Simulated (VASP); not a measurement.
# MgO (Pmm2) in VASP: further runs

The runs below take MgO through single point, with PBE.

All numbers are computed with VASP 6.6.1; they aren't measurements. Logs are shortened: lines on timing, memory, paths and dates and some standing lists are left out, and cuts for length are marked.

## (1) The cell of the first run

It takes space group Pmm2 (No. 25, orthorhombic). The conventional cell has a = 5.634 Å, b = 5.634 Å, c = 5.634 Å, α = 90.00°, β = 90.00°, γ = 90.00°. Mg (site symmetry m) has 4 O at 1.98 to 2.01 Å within 2.6 Å. Within 2.6 Å of Mg (site symmetry m) lie 4 O at 1.96 to 2.02 Å. Within 2.6 Å of Mg (site symmetry mm2) lie 4 O at 1.94 to 2.01 Å. Mg (site symmetry mm2) has 4 O at 1.97 to 2.05 Å within 2.6 Å. Within 2.6 Å of O (site symmetry m) lie 4 Mg at 1.94 to 2.05 Å. Within 2.6 Å of O (site symmetry m) lie 4 Mg at 1.97 to 2.01 Å. O (site symmetry mm2) has 4 Mg at 1.96 to 1.98 Å within 2.6 Å. Within 2.7 Å of O (site symmetry mm2) lie 4 Mg at 2.01 to 2.02 Å.

## (2) Single point, PBE (atoms displaced along several vibrational modes)

File INCAR:

```
SYSTEM = MgO
PREC = Accurate
ENCUT = 520
EDIFF = 1E-7
ISMEAR = 0
SIGMA = 0.05
LREAL = .FALSE.
LASPH = .TRUE.
NELM = 100
ALGO = Normal
ISIF = 2
LWAVE = .FALSE.
LCHARG = .FALSE.
GGA = PE
NBANDS = 36
```

File KPOINTS:

```
regular mesh
0
G
  4 4 4
  0 0 0
```

File POSCAR:

```
MgO
1.0
    5.6335409551      0.0000000000      0.0000000000
    0.0000000000      5.6335409551      0.0000000000
    0.0000000000      0.0000000000      5.6335409551
Mg O
6 6
Direct
    0.2500000000     -0.0051258624      0.5000000000
    0.0000000000      0.5055246326      0.2500000000
    0.5000000000      0.7449942673      0.0000000000
    0.7500000000     -0.0051258624      0.5000000000
    0.0000000000      0.5055246326      0.7500000000
    0.5000000000      0.2449942673      0.0000000000
    0.2500000000      0.5085556425      0.0000000000
    0.5000000000      0.0002078193      0.2500000000
    0.0000000000      0.7482352396      0.5000000000
    0.7500000000      0.5085556425      0.0000000000
    0.5000000000      0.0002078193      0.7500000000
    0.0000000000      0.2482352396      0.5000000000
```

Potentials or basis: VASP PAW PBE potentials, release 64 (Mg, O).

On the command line:

```console
cat potpaw_PBE.64/Mg/POTCAR potpaw_PBE.64/O/POTCAR > POTCAR
mpirun -np 1 vasp_std > vasp.out
```

OUTCAR:

```text
SYSTEM = MgO
   PREC = Accurate
   ENCUT = 520
   EDIFF = 1E-7
   ISMEAR = 0
   LREAL = .FALSE.
   LASPH = .TRUE.
   NELM = 100
   ISIF = 2
   GGA = PE

 ion  position               nearest neighbor table
   1  0.250  0.995  0.500-   9 1.98   8 1.99  11 1.99  12 2.01   4 2.82   4 2.82   5 3.40   2 3.40
                             3 3.45   3 3.45   6 3.45   6 3.45   2 3.50   5 3.50
   2  0.000  0.506  0.250-   9 1.96   7 1.99  10 1.99  12 2.02   5 2.82   5 2.82   1 3.40   4 3.40
                             3 3.43   3 3.43   6 3.47   6 3.47   1 3.50   4 3.50
   3  0.500  0.745  0.000-   7 1.94  10 1.94   8 2.01  11 2.01   6 2.82   6 2.82   2 3.43   5 3.43
                             2 3.43   5 3.43   4 3.45   1 3.45   4 3.45   1 3.45
   4  0.750  0.995  0.500-   9 1.98   8 1.99  11 1.99  12 2.01   1 2.82   1 2.82   5 3.40   2 3.40
                             3 3.45   3 3.45   6 3.45   6 3.45   2 3.50   5 3.50
   5  0.000  0.506  0.750-   9 1.96   7 1.99  10 1.99  12 2.02   2 2.82   2 2.82   4 3.40   1 3.40
                             3 3.43   3 3.43   6 3.47   6 3.47   1 3.50   4 3.50
   6  0.500  0.245  0.000-   8 1.97  11 1.97  10 2.05   7 2.05   3 2.82   3 2.82   4 3.45   1 3.45
                             4 3.45   1 3.45   5 3.47   2 3.47   2 3.47   5 3.47
   7  0.250  0.509  0.000-   3 1.94   2 1.99   5 1.99   6 2.05
   8  0.500  0.000  0.250-   6 1.97   4 1.99   1 1.99   3 2.01
   9  0.000  0.748  0.500-   2 1.96   5 1.96   4 1.98   1 1.98
  10  0.750  0.509  0.000-   3 1.94   2 1.99   5 1.99   6 2.05
  11  0.500  0.000  0.750-   6 1.97   4 1.99   1 1.99   3 2.01
  12  0.000  0.248  0.500-   1 2.01   4 2.01   2 2.02   5 2.02

  LATTYP: Found a simple cubic cell.
 ALAT       =     5.6335409551

  Lattice vectors:

 A1 = (   5.6335409551,   0.0000000000,   0.0000000000)
 A2 = (   0.0000000000,   5.6335409551,   0.0000000000)
 A3 = (   0.0000000000,   0.0000000000,   5.6335409551)

Analysis of symmetry for initial positions (statically):
=====================================================================
 Subroutine PRICEL returns:
 Original cell was already a primitive cell.

 Routine SETGRP: Setting up the symmetry group for a
 simple cubic supercell.

 Subroutine GETGRP returns: Found  4 space group operations
 (whereof  4 operations were pure point group operations)
 out of a pool of 48 trial point group operations.

The static configuration has the point symmetry C_2v.

Analysis of symmetry for dynamics (positions and initial velocities):
=====================================================================
 Subroutine PRICEL returns:
 Original cell was already a primitive cell.

 Routine SETGRP: Setting up the symmetry group for a
 simple cubic supercell.

 Subroutine GETGRP returns: Found  4 space group operations
 (whereof  4 operations were pure point group operations)
 out of a pool of 48 trial point group operations.

The dynamic configuration has the point symmetry C_2v.

 Subroutine INISYM returns: Found  4 space group operations
 (whereof  4 operations are pure point group operations),
 and found     1 'primitive' translations

----------------------------------------------------------------------------------------

                                     Primitive cell

  volume of cell :     178.7905

  direct lattice vectors                    reciprocal lattice vectors
     5.633540955  0.000000000  0.000000000     0.177508251  0.000000000  0.000000000
     0.000000000  5.633540955  0.000000000     0.000000000  0.177508251  0.000000000
     0.000000000  0.000000000  5.633540955     0.000000000  0.000000000  0.177508251

  length of vectors
     5.633540955  5.633540955  5.633540955     0.177508251  0.177508251  0.177508251

  position of ions in fractional coordinates (direct lattice)
     0.250000000  0.994874138  0.500000000
     0.000000000  0.505524633  0.250000000
     0.500000000  0.744994267  0.000000000
     0.750000000  0.994874138  0.500000000
     0.000000000  0.505524633  0.750000000
     0.500000000  0.244994267  0.000000000
[... 50 lines left out ...]
   EFERMI_NEDOS =   21; number of points for ismear=-14 and -15
   IALGO  =     38    algorithm
   IMIX   =      4    mixing-type and parameters
     AMIX     =   0.40;   BMIX     =  1.00
     AMIX_MAG =   1.60;   BMIX_MAG =  1.00
  volume/ion in A,a.u.               =      14.90       100.54
  Fermi-wavevector in a.u.,A,eV,Ry     =   1.056105  1.995749 15.175365  1.115358
  Thomas-Fermi vector in A             =   2.191328
   LORBIT       =      0    0 simple, 1 ext, 2 COOP (PROOUT), +10 PAW based schemes
   GGA     = PE    functional components
   LHFCALC =     F    Hartree Fock is set to
   AEXX    =    0.0000 exact exchange contribution
   IVDW    =     0    specifies the selected vdW correction
   LEPSILON=     F    determine dielectric tensor
   LRPA    =     F    only Hartree local field effects (RPA)
 non-spin polarized calculation
 Gauss-broadening in eV      SIGMA  =   0.05
  energy-cutoff  :      520.00
  volume of cell :      178.79
 maximum number of plane-waves:      4842
 NGX is ok and might be reduce to    42

 number of electron      47.9999960 magnetization

 Free energy of the ion-electron system (eV)
  ---------------------------------------------------
  ext. energy  EPLUGINS =         0.00000000
  ---------------------------------------------------
  free energy    TOTEN  =       -69.78234860 eV

  energy without entropy =      -69.78234860  energy(sigma->0) =      -69.78234860

 E-fermi :   0.0919     XC(G=0):  -8.3961

 val. band max:       -0.1534001796   @ k =   0.0000   0.0000   0.0000
 cond. band min:       2.7340002994   @ k =   0.0000   0.0000   0.0000
 fundamental gap:      2.8874004790
 Fermi energy:         0.0919059041

 k-point     1 :       0.0000    0.0000    0.0000
  band No.  band energies     occupation
      1     -16.2202      2.00000
      2     -15.8299      2.00000
      3     -15.7908      2.00000
      4     -15.3678      2.00000
      5     -15.3620      2.00000
      6     -15.3149      2.00000
[... 925 lines left out ...]
     35      10.7306      0.00000
     36      10.7855      0.00000

 [... further k-points ...]

------------------------ aborting loop because EDIFF is reached ----------------------------------------

  FORCE on cell =-STRESS in cart. coord.  units (eV):
  Direction    XX          YY          ZZ          XY          YZ          ZX
  --------------------------------------------------------------------------------------
  -------------------------------------------------------------------------------------
  Total       -0.1144555     -0.1990957     -0.2793221      0.0000000      0.0000000      0.0000000
  in kB       -1.0256586     -1.7841365     -2.5030617      0.0000000      0.0000000      0.0000000
  external PRESSURE =      -1.7709523 kB  Pullay stress =       0.0000000 kB

 VOLUME and BASIS-vectors are now :
 -----------------------------------------------------------------------------
  energy-cutoff  :      520.00
  volume of cell :      178.79
      direct lattice vectors                 reciprocal lattice vectors
     5.633540955  0.000000000  0.000000000     0.177508251  0.000000000  0.000000000
     0.000000000  5.633540955  0.000000000     0.000000000  0.177508251  0.000000000
     0.000000000  0.000000000  5.633540955     0.000000000  0.000000000  0.177508251

 POSITION                                       TOTAL-FORCE (eV/Angst)
 -----------------------------------------------------------------------------------
      1.40839      5.60466      2.81677         0.009799      0.317857      0.000000
      0.00000      2.84789      1.40839        -0.000000     -0.367054     -0.029229
      2.81677      4.19696      0.00000        -0.000000      0.680051      0.000000
      4.22516      5.60466      2.81677        -0.009799      0.317857      0.000000
      0.00000      2.84789      4.22516        -0.000000     -0.367054      0.029229
      2.81677      1.38019      0.00000        -0.000000      0.558045      0.000000
      1.40839      2.86497      0.00000        -0.084272     -0.533312      0.000000
      2.81677      0.00117      1.40839        -0.000000     -0.180409      0.015035
      0.00000      4.21521      2.81677        -0.000000      0.156992      0.000000
      4.22516      2.86497      0.00000         0.084272     -0.533312      0.000000
      2.81677      0.00117      4.22516        -0.000000     -0.180409     -0.015035
      0.00000      1.39844      2.81677        -0.000000      0.130746      0.000000
 -----------------------------------------------------------------------------------
    total drift:                                0.000000     -0.000211     -0.000006

  FREE ENERGIE OF THE ION-ELECTRON SYSTEM (eV)
  ---------------------------------------------------
  free  energy   TOTEN  =       -69.7823485950 eV

  energy  without entropy=      -69.7823485950  energy(sigma->0) =      -69.78234860
```

It took 94 s on 1 thread of Intel Xeon 6975P-C (Granite Rapids), shared host; peak memory 0.32 GiB.

What came out:

| Item | Value |
| --- | --- |
| Free energy | -69.7823 eV |
| Pressure | -0.2 GPa |
| Largest force | 0.680 eV/Å |
| Band gap on the k mesh | 2.89 eV |

Forces on the atoms (eV/Å):
```
Mg   0.010  0.318  0.000
Mg   0.000 -0.367 -0.029
Mg   0.000  0.680  0.000
Mg  -0.010  0.318  0.000
Mg   0.000 -0.367  0.029
Mg   0.000  0.558  0.000
O   -0.084 -0.533  0.000
O    0.000 -0.180  0.015
O    0.000  0.157  0.000
O    0.084 -0.533  0.000
O    0.000 -0.180 -0.015
O    0.000  0.131  0.000
```

Levels at points of the mesh, in eV from the valence-band top:
```csv
k point,band 20,band 21,band 22,band 23,band 24,band 25,band 26,band 27,band 28,band 29
"(0.00, 0.00, 0.00)",-0.59,-0.58,-0.01,0.00,0.00,2.89,6.07,7.94,7.94,7.94
"(0.50, 0.00, 0.00)",-0.75,-0.57,-0.55,0.00,0.00,4.80,4.80,7.58,7.60,7.87
"(0.00, 0.50, 0.00)",-0.74,-0.57,-0.57,-0.01,0.00,4.78,4.82,7.54,7.66,7.86
"(0.00, 0.00, 0.50)",-0.74,-0.57,-0.55,-0.01,0.00,4.80,4.80,7.60,7.60,7.87
"(0.50, 0.50, 0.00)",-0.70,-0.61,-0.58,-0.41,0.00,5.70,5.83,5.85,6.62,8.29
"(0.00, 0.50, 0.50)",-0.70,-0.61,-0.57,-0.41,-0.01,5.71,5.84,5.84,6.61,8.29
"(0.50, 0.00, 0.50)",-0.79,-0.54,-0.53,-0.45,0.00,5.70,5.84,5.84,6.62,8.30
"(0.50, 0.50, 0.50)",-0.96,-0.80,-0.79,-0.75,-0.74,6.41,6.42,7.33,7.37,7.38
```

Caveat: the cell differs from its parent crystal (atoms displaced along several vibrational modes).

## (3) Single point, PBE (atoms displaced along several vibrational modes)

File INCAR:

```
SYSTEM = MgO
PREC     = Accurate       ! precision mode
ENCUT    = 520            ! plane-wave cutoff, eV
EDIFF    = 1E-6           ! SCF threshold, eV
ISMEAR   = 0              ! smearing method
SIGMA    = 0.05           ! smearing width, eV
LREAL    = .FALSE.        ! projectors in reciprocal space
LASPH    = .TRUE.         ! aspherical terms in the spheres
NELM     = 60             ! most SCF steps
ALGO     = Normal         ! electronic algorithm
ISIF     = 2              ! what is computed and relaxed
LWAVE    = .FALSE.        ! write WAVECAR
LCHARG   = .FALSE.        ! write CHGCAR
GGA      = PE             ! functional
NBANDS   = 36             ! bands
```

File KPOINTS:

```
Automatic mesh
0
G
  4 4 4
  0 0 0
```

File POSCAR:

```
MgO
1.0
    5.6335409551      0.0000000000      0.0000000000
    0.0000000000      5.6335409551      0.0000000000
    0.0000000000      0.0000000000      5.6335409551
Mg O
6 6
Direct
    0.2500000000     -0.0018650834      0.5000000000
    0.0000000000      0.5034601641      0.2500000000
    0.5000000000      0.7299770693      0.0000000000
    0.7500000000     -0.0018650834      0.5000000000
    0.0000000000      0.5034601641      0.7500000000
    0.5000000000      0.2299770693      0.0000000000
    0.2500000000      0.5196138793      0.0000000000
    0.5000000000      0.0154399678      0.2500000000
    0.0000000000      0.7429409585      0.5000000000
    0.7500000000      0.5196138793      0.0000000000
    0.5000000000      0.0154399678      0.7500000000
    0.0000000000      0.2429409585      0.5000000000
```

Potentials or basis: VASP PAW PBE potentials, release 64 (Mg, O).

On the command line:

```console
cat potpaw_PBE.64/Mg/POTCAR potpaw_PBE.64/O/POTCAR > POTCAR
mpirun -np 1 vasp_std > vasp.out
```

It took 71 s on 1 thread of Intel Xeon 6975P-C (Granite Rapids), shared host; peak memory 0.33 GiB.

It converged, with:

```
Free energy            : -69.2469 eV
Pressure               : 1.2 GPa
Largest force          : 2.687 eV/Å
Band gap on the k mesh : 2.87 eV
```

Forces on the atoms (eV/Å):
```
Mg   0.034  0.074  0.000
Mg   0.000 -0.270 -0.073
Mg   0.000  2.687  0.000
Mg  -0.034  0.074  0.000
Mg   0.000 -0.270  0.073
Mg   0.000  2.447  0.000
O   -0.734 -1.568  0.000
O    0.000 -1.377  0.589
O    0.000  0.601  0.000
O    0.734 -1.568  0.000
O    0.000 -1.377 -0.589
O    0.000  0.548  0.000
```

Stress tensor (GPa, compression positive):
```
1.42 0.00 0.00
0.00 1.18 0.00
0.00 0.00 1.11
```

Levels at points of the mesh, in eV from the valence-band top:
```
           k point  band 22  band 23  band 24  band 25  band 26  band 27
(0.00, 0.00, 0.00)    -0.02    -0.01     0.00     2.87     6.00     7.92
(0.50, 0.00, 0.00)    -0.58    -0.01    -0.01     4.76     4.78     7.50
(0.00, 0.50, 0.00)    -0.58    -0.02     0.00     4.76     4.78     7.55
(0.00, 0.00, 0.50)    -0.58    -0.03    -0.01     4.77     4.78     7.53
(0.50, 0.50, 0.00)    -0.60    -0.46     0.00     5.64     5.80     5.88
(0.00, 0.50, 0.50)    -0.60    -0.45    -0.02     5.65     5.81     5.87
(0.50, 0.00, 0.50)    -0.54    -0.46    -0.01     5.66     5.82     5.82
(0.50, 0.50, 0.50)    -0.78    -0.74    -0.71     6.38     6.40     7.31
```

Caveat: the cell differs from its parent crystal (atoms displaced along several vibrational modes); forces of over 1 eV/Å act on the atoms, so gaps and moduli don't describe the material at rest.

## (4) Single point, PBE (atoms displaced along several vibrational modes)

File INCAR:

```
ALGO = Normal
EDIFF = 1E-7
ENCUT = 520
GGA = PE
ISIF = 2
ISMEAR = 0
LASPH = True
LCHARG = False
LREAL = False
LWAVE = False
NBANDS = 36
NELM = 100
PREC = Accurate
SIGMA = 0.05
```

File KPOINTS:

```
k-points
0
Gamma
  4 4 4
```

File POSCAR:

```
MgO
1.0
    5.6335409551      0.0000000000      0.0000000000
    0.0000000000      5.6335409551      0.0000000000
    0.0000000000      0.0000000000      5.6335409551
Mg O
6 6
Direct
    0.2500000000     -0.0022638536      0.5000000000
    0.0000000000      0.5030613939      0.2500000000
    0.5000000000      0.7399885347      0.0000000000
    0.7500000000     -0.0022638536      0.5000000000
    0.0000000000      0.5030613939      0.7500000000
    0.5000000000      0.2399885347      0.0000000000
    0.2500000000      0.5108504176      0.0000000000
    0.5000000000      0.0066765060      0.2500000000
    0.0000000000      0.7464704792      0.5000000000
    0.7500000000      0.5108504176      0.0000000000
    0.5000000000      0.0066765060      0.7500000000
    0.0000000000      0.2464704792      0.5000000000
```

On the command line:

```console
cat potpaw_PBE.64/Mg/POTCAR potpaw_PBE.64/O/POTCAR > POTCAR
mpirun -np 1 vasp_std > vasp.out
```

Run time: 95 s. Hardware: 1 thread of Intel Xeon 6975P-C (Granite Rapids), shared host; peak memory 0.32 GiB.

Results (log left out):

- Free energy: -69.6941 eV
- Pressure: 0.1 GPa
- Largest force: 1.307 eV/Å
- Band gap on the k mesh: 2.89 eV

Forces in eV/Å, atoms in the order of the input:
```
Mg   0.007  0.122  0.000
Mg   0.000 -0.220 -0.026
Mg   0.000  1.307  0.000
Mg  -0.007  0.122  0.000
Mg   0.000 -0.220  0.026
Mg   0.000  1.185  0.000
O   -0.199 -0.807  0.000
O    0.000 -0.628  0.129
O    0.000  0.300  0.000
O    0.199 -0.807  0.000
O    0.000 -0.628 -0.129
O    0.000  0.274  0.000
```

Stress tensor (GPa, compression positive):
```
0.15 0.00 0.00
0.00 0.07 0.00
0.00 0.00 0.00
```

Levels at points of the mesh, in eV from the valence-band top:
```csv
k point,band 20,band 21,band 22,band 23,band 24,band 25,band 26,band 27,band 28,band 29
"(0.00, 0.00, 0.00)",-0.62,-0.61,-0.01,0.00,0.00,2.89,6.06,7.94,7.94,7.95
"(0.50, 0.00, 0.00)",-0.76,-0.58,-0.57,0.00,0.00,4.79,4.80,7.57,7.60,7.87
"(0.00, 0.50, 0.00)",-0.76,-0.58,-0.57,-0.01,0.00,4.78,4.80,7.57,7.63,7.87
"(0.00, 0.00, 0.50)",-0.75,-0.58,-0.57,-0.01,0.00,4.80,4.80,7.59,7.60,7.87
"(0.50, 0.50, 0.00)",-0.75,-0.59,-0.58,-0.44,0.00,5.69,5.83,5.86,6.62,8.30
"(0.00, 0.50, 0.50)",-0.75,-0.59,-0.58,-0.44,-0.01,5.70,5.84,5.85,6.61,8.29
"(0.50, 0.00, 0.50)",-0.79,-0.56,-0.56,-0.45,0.00,5.70,5.84,5.84,6.62,8.30
"(0.50, 0.50, 0.50)",-0.97,-0.80,-0.79,-0.78,-0.76,6.41,6.41,7.35,7.38,7.38
```

Caveat: the cell differs from its parent crystal (atoms displaced along several vibrational modes); forces of over 1 eV/Å act on the atoms, so gaps and moduli don't describe the material at rest.

## (5) Summary

| cell | gap on the mesh (eV) | pressure (GPa) | largest force (eV/Å) |
| --- | --- | --- | --- |
| as given, atomic positions A | 2.89 | -0.2 | 0.68 |
| as given, atomic positions B | 2.87 | 1.2 | 2.69 |
| as given, atomic positions C | 2.89 | 0.1 | 1.31 |

Alike in all rows: task single point; level PBE; potentials or basis VASP PAW PBE potentials, release 64 (Mg, O); no spin polarisation; k mesh 4 × 4 × 4; cutoff (eV) 520; smearing gaussian 0.05 eV.

Caveats: forces of over 1 eV/Å act on the atoms, so gaps and moduli don't describe the material at rest (at least some runs).

Absolute energies hang on the potentials; compare differences alone.
